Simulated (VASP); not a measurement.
Wanted: the native input for a VASP 6.6.1 run.

```yaml
Task: single point
Functional: PBE
Potentials_or_basis: VASP PAW PBE potentials, release 64 (Y_sv, N)
Cutoff: 600 eV
k_mesh: 6 × 6 × 6
Occupations: gaussian, width 0.1 eV
Spin: no spin polarisation
Dipole_correction: no
Further_INCAR_settings: ALGO = Normal; EDIFF = 1e-06; NBANDS = 15
```

The structure of YN lies in POSCAR:

```
YN
1.0
    0.0000000000      2.6479930000      2.6479930000
    2.6479930000      0.0000000000      2.6479930000
    2.6479930000      2.6479930000      0.0000000000
Y N
1 1
Direct
    0.0094411126     -0.0094411126      0.0094411126
    0.7500000000      0.7500000000      0.7500000000
```

These files were run (other wordings do the same):

INCAR

```
SYSTEM = YN
PREC = Accurate
ENCUT = 600
EDIFF = 1E-6
ISMEAR = 0
SIGMA = 0.1
LREAL = .False.
LASPH = .True.
NELM = 120
ALGO = Normal
ISIF = 2
LWAVE = .False.
LCHARG = .False.
GGA = PE
NBANDS = 15
GGA_COMPAT = .False.
```

KPOINTS

```
regular mesh
0
Gamma
  6 6 6
  0 0 0
```

Potentials or basis: VASP PAW PBE potentials, release 64 (Y_sv, N).

Launch:

```bash
$ cat potpaw_PBE.64/Y_sv/POTCAR potpaw_PBE.64/N/POTCAR > POTCAR
$ mpirun -np 1 vasp_std > vasp.out
```

It gave:

* Pressure: -1.2 GPa
* Largest force: 0.390 eV/Å
* Band gap on the k mesh: 2.02 eV (least direct gap 2.23 eV)

It took 41 s on 1 thread of AMD EPYC 7R43 64-Core Processor (Zen 3) (shared host), peak memory 0.17 GiB.
